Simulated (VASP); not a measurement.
Set up this calculation in VASP 6.6.1, as the native input.

| Quantity | Value |
| --- | --- |
| Task | single point |
| Functional | PBE |
| Potentials or basis | VASP PAW PBE potentials, release 64 (Be, S) |
| Cutoff | 600 eV |
| k mesh | 4 × 4 × 4 |
| Occupations | gaussian, width 0.2 eV |
| Spin | no spin polarisation |
| Dipole correction | no |
| Further INCAR settings | ALGO = Normal; EDIFF = 1e-06; NBANDS = 18 |

The structure of Be6S lies in POSCAR:

```
Be6S
1.0
    0.0000000000      4.2601702542      3.7480628681
    2.2590198762      0.0000000000      3.7480628681
    2.2590198762      4.2601702542      0.0000000000
Be S
6 1
Direct
    0.1424074295      0.8818658455      0.1181341545
    0.8818658455      0.1424074295      0.8575925705
    0.7711535852      0.7711535852      0.7288464148
    0.2711535852      0.2711535852      0.2288464148
    0.6604149370      0.3999508365      0.6000491635
    0.3999508365      0.6604149370      0.3395850630
    0.2711052111      0.2711052111      0.7288947889
```

The cell was generated, and may not be a known phase.

These files were run (other wordings do the same):

INCAR

```
ALGO = Normal
EDIFF = 1E-6
ENCUT = 600
GGA = PE
GGA_COMPAT = False
ISIF = 2
ISMEAR = 0
LASPH = True
LCHARG = True
LELF = True
LREAL = False
LVHAR = True
LWAVE = False
NBANDS = 18
NELM = 120
PREC = Accurate
SIGMA = 0.2
```

KPOINTS

```
k-points
0
Gamma
  4 4 4
```

Potentials or basis: VASP PAW PBE potentials, release 64 (Be, S).

Command:

```console
$ cat potpaw_PBE.64/Be/POTCAR potpaw_PBE.64/S/POTCAR > POTCAR
$ mpirun -np 1 vasp_std > vasp.out
```

It gave:

```json
{
  "Pressure": "0.0 GPa",
  "Largest force": "0.034 eV/Å",
  "Band gap on the k mesh": "zero (bands 9 and 10 overlap by 1.92 eV)"
}
```

Caveat: the k points lie up to 0.45 Å⁻¹ apart, too coarse for converged energies and pressures of a metal.

Wall time 48 s on 1 thread of Intel Xeon 8481C (shared host), peak memory 0.24 GiB.
